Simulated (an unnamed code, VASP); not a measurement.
# Sr2AlO: VASP beside the unnamed code

Contents of INCAR:

```
ALGO     = Normal         # electronic algorithm
EDIFF    = 1E-6           # SCF threshold, eV
ENCUT    = 520            # plane-wave cutoff, eV
GGA      = PE             # functional
ISIF     = 2              # what is computed and relaxed
ISMEAR   = 0              # smearing method
LASPH    = T              # aspherical terms in the spheres
LCHARG   = T              # write CHGCAR
LELF     = T              # ELF
LREAL    = F              # projectors in reciprocal space
LVHAR    = T            
LWAVE    = F              # write WAVECAR
NBANDS   = 39             # bands
NELM     = 80             # most SCF steps
PREC     = Accurate       # precision mode
SIGMA    = 0.1            # smearing width, eV
```

Contents of KPOINTS:

```
k-points
0
Gamma
  6 6 2
```

Contents of POSCAR:

```
Sr2AlO
1.0
    4.8058890400      0.0000000000      0.0000000000
   -2.4029445200      4.1620220000      0.0000000000
    0.0000000000      0.0000000000      8.4784316900
Sr Al O
4 2 2
Direct
    0.3333333300      0.6666666700      0.0000000000
    0.6666666700      0.3333333300      0.0000000000
    0.0000000000      0.0000000000      0.5000000000
    0.0000000000      0.0000000000      0.0000000000
    0.3333333300      0.6666666700      0.5000000000
    0.6666666700      0.3333333300      0.5000000000
    0.0000000000      0.0000000000      0.2378905300
    0.0000000000      0.0000000000      0.7621094700
```

Input for the unnamed code:

```yaml
crystal:
  lattice:
    - [4.80588904, 0.0, 0.0]
    - [-2.40294452, 4.162022, 0.0]
    - [0.0, 0.0, 8.47843169]
  atoms:
    - { symbol: Sr, position: [0.33333333, 0.66666667, 0.0] }
    - { symbol: Sr, position: [0.66666667, 0.33333333, 0.0] }
    - { symbol: Sr, position: [0.0, 0.0, 0.5] }
    - { symbol: Sr, position: [0.0, 0.0, 0.0] }
    - { symbol: Al, position: [0.33333333, 0.66666667, 0.5] }
    - { symbol: Al, position: [0.66666667, 0.33333333, 0.5] }
    - { symbol: O, position: [0.0, 0.0, 0.23789053] }
    - { symbol: O, position: [0.0, 0.0, 0.76210947] }
basis:
  ecutwfc: 420
kpoints:
  mp_grid: { grid: [6, 6, 2] }
hamiltonian:
  xc: pbe
scf:
  occupations: { method: gaussian, width: 0.1 }
  lower_state_search: "off"
output:
  forces: true
  stress: true
  eigenvalues: true
```

Alike in both runs: task single point; functional PBE; k mesh 6 × 6 × 2; occupations gaussian, width 0.1 eV; no spin polarisation.

|  | VASP | unnamed code |
| --- | --- | --- |
| version | VASP 6.6.1 | unnamed code |
| potentials or method | VASP PAW PBE potentials, release 64 (Sr_sv, Al, O) | scalar-relativistic, plane waves, PAW |
| plane-wave cutoff (eV) | 520 | 420 |
| valence electrons in the cell | 58 | 58 |

VASP gave:

```
gap on the k mesh at the Fermi level (eV)                     : none
pressure (GPa)                                                : 27.2
traceless stress, the component that is largest in VASP (GPa) : -7.95
rms of the force components (eV/Å)                            : 0.647
```

Problem. Which values does the unnamed code return?

Solution. gap on the k mesh at the Fermi level (eV): none; pressure (GPa): 26.0; traceless stress, the component that is largest in VASP (GPa): -8.81; rms of the force components (eV/Å): 0.570.

Atom by atom the forces differ by 0.077 eV/Å (rms over components). A gap of «none» marks a metal or a gap that the smearing closes. With one functional, cell and mesh, what is left measures potentials, basis and numerics.

The k mesh is coarse, so the values compare programs but aren't converged.

How long it took:

- unnamed code: 6.4 s of wall time on 1 thread of an Arm Neoverse V1, started by `dft run input.yaml --threads 1 --pin off --max-ram 2560MiB --backend cpu --events-out ev --progress --plain --runs-dir out`.

Each run was timed once on a shared host, so it is rough. A run may also have computed things that aren't shown. The unnamed code was a development build. These times show the scale of the cost.
